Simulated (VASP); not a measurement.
A run of VASP 6.6.1 is set up as follows.

File POSCAR:

```
V
1.0
   -1.4921253589      1.4921253589      1.4921253589
    1.4921253589     -1.4921253589      1.4921253589
    1.4921253589      1.4921253589     -1.4921253589
V
1
Direct
    0.0000000000      0.0000000000      0.0000000000
```

File INCAR.step1:

```
  PREC = Accurate
  ENCUT = 550
  ISMEAR = 0
  SIGMA = 0.1
  LREAL = False
  LASPH = True
  NELM = 120
  NBANDS = 12
  GGA = PE
  ALGO = Normal
  EDIFF = 1E-5
  LWAVE = True
  LCHARG = False
  GGA_COMPAT = False
```

File INCAR.step2:

```
  PREC = Accurate
  ENCUT = 550
  EDIFF = 1E-6
  ISMEAR = 0
  SIGMA = 0.1
  LREAL = False
  LASPH = True
  NELM = 120
  ALGO = Normal
  ISIF = 2
  LWAVE = False
  LCHARG = False
  METAGGA = R2SCAN
  LMIXTAU = True
  NBANDS = 12
  ISTART = 1
  GGA_COMPAT = False
```

KPOINTS

```
regular mesh
0
Gamma
  20 20 20
```

Potentials or basis: VASP PAW PBE potentials, release 64 (V_sv).

The run is started by

```bash
$ cat potpaw_PBE.64/V_sv/POTCAR > POTCAR
$ cp INCAR.step1 INCAR
$ mpirun -np 1 vasp_std > vasp.out
$ cp INCAR.step2 INCAR
$ mpirun -np 1 vasp_std > vasp.out
```

Question: Predict the pressure.

Answer: 0.3 GPa.

Question: What does it give for the band gap on the k mesh?

Answer: Zero (an odd number of electrons rules out a gap without spin polarisation).

Caveat: the PAW data sets were made with another functional, which shifts forces and pressure a little.

The r2SCAN single point behind this took 86 s of wall time on one MPI rank of Intel Xeon 8481C. The host was shared, so the time is rough.
